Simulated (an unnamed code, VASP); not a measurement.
**C in VASP and in the unnamed code**

The input INCAR:

```
PREC = Accurate ; ENCUT = 1300
EDIFF = 1E-6 ; ISMEAR = 0
SIGMA = 0.05 ; LREAL = F
LASPH = T ; NELM = 120
ALGO = Normal ; ISIF = 2
LWAVE = F ; LCHARG = F
NBANDS = 26 ; GGA_COMPAT = F
```

Contents of KPOINTS:

```
Automatic mesh
0
Gamma
  12 12 4
```

The input POSCAR:

```
C
1.0
    2.4606208111      0.0000000000      0.0000000000
   -1.2303104055      2.1309601315      0.0000000000
    0.0000000000      0.0000000000      8.4056584863
C
8
Direct
    0.0000000000      0.0000000000      0.0900147857
    0.0000000000      0.0000000000      0.5900147857
    0.0000000000      0.0000000000      0.4099852143
    0.0000000000      0.0000000000      0.9099852143
    0.3333333333      0.6666666667      0.1578160184
    0.6666666667      0.3333333333      0.6578160184
    0.3333333333      0.6666666667      0.3421839816
    0.6666666667      0.3333333333      0.8421839816
```

Input for the unnamed code:

```yaml
crystal:
  lattice:
    - [2.4606208111, 0.0, 0.0]
    - [-1.2303104055, 2.1309601315, 0.0]
    - [0.0, 0.0, 8.4056584863]
  atoms:
    - { symbol: C, position: [0.0, 0.0, 0.0900147857] }
    - { symbol: C, position: [0.0, 0.0, 0.5900147857] }
    - { symbol: C, position: [0.0, 0.0, 0.4099852143] }
    - { symbol: C, position: [0.0, 0.0, 0.9099852143] }
    - { symbol: C, position: [0.3333333333, 0.6666666667, 0.1578160184] }
    - { symbol: C, position: [0.6666666667, 0.3333333333, 0.6578160184] }
    - { symbol: C, position: [0.3333333333, 0.6666666667, 0.3421839816] }
    - { symbol: C, position: [0.6666666667, 0.3333333333, 0.8421839816] }
basis:
  ecutwfc: 520.0
kpoints:
  mp_grid: { grid: [12, 12, 4] }
hamiltonian:
  xc: lda
  pseudopotentials: { kind: paw, paw: { folder: soft_1 } }
scf:
  occupations: { method: gaussian, width: 0.05 }
output:
  forces: true
  stress: true
  eigenvalues: true
```

Change from the starting cell: mode 21 frozen in at -0.024 Å, strain +e along z and -e/2 along x and y +0.0233.

Alike in both runs: task single point; functional LDA; k mesh 12 × 12 × 4; occupations gaussian, width 0.05 eV; no spin polarisation.

|  | VASP | unnamed code |
| --- | --- | --- |
| version | VASP 6.6.1 | unnamed code |
| potentials or method | VASP PAW LDA potentials, release 64 (C_h) | scalar-relativistic, plane waves, PAW |
| plane-wave cutoff (eV) | 1300 | 520 |
| valence electrons in the cell | 32 | 32 |

The unnamed code gave:

```
gap on the k mesh at the Fermi level (eV)                     : 4.01
least direct gap on the mesh (eV)                             : 4.93
pressure (GPa)                                                : -0.2
traceless stress, the component that is largest in VASP (GPa) : -28.37
rms of the force components (eV/Å)                            : 0.913
```

Task: Estimate VASP's values.

Result: gap on the k mesh at the Fermi level (eV): 4.00; least direct gap on the mesh (eV): 4.92; pressure (GPa): 0.9; traceless stress, the component that is largest in VASP (GPa): -28.33; rms of the force components (eV/Å): 0.912.

The unnamed code warns that its potentials were made for another functional, while VASP's fit it. LDA's correlation is that of Perdew and Zunger in VASP and of Perdew and Wang (1992) in the unnamed code. Atom by atom the forces differ by 0.001 eV/Å (rms over components).

How long it took:

|  | VASP | unnamed code |
| --- | --- | --- |
| wall time | not given | 4.2 s |
| run on | 1 core | 2 threads |
| processor | Intel Xeon Platinum 8259CL (Skylake/Cascade Lake) | Arm Neoverse N1 |
| launch command | `mpirun -np 1 vasp_std > vasp.out` | `dft run input.yaml --threads 2 --pin off --max-ram 4096MiB --backend cpu --events-out ev --progress --plain --runs-dir out` |

Each run was timed once on a host shared with other jobs, which can slow it. A time includes anything else that the run computed. The unnamed code was a development build. These times show the scale of the cost.
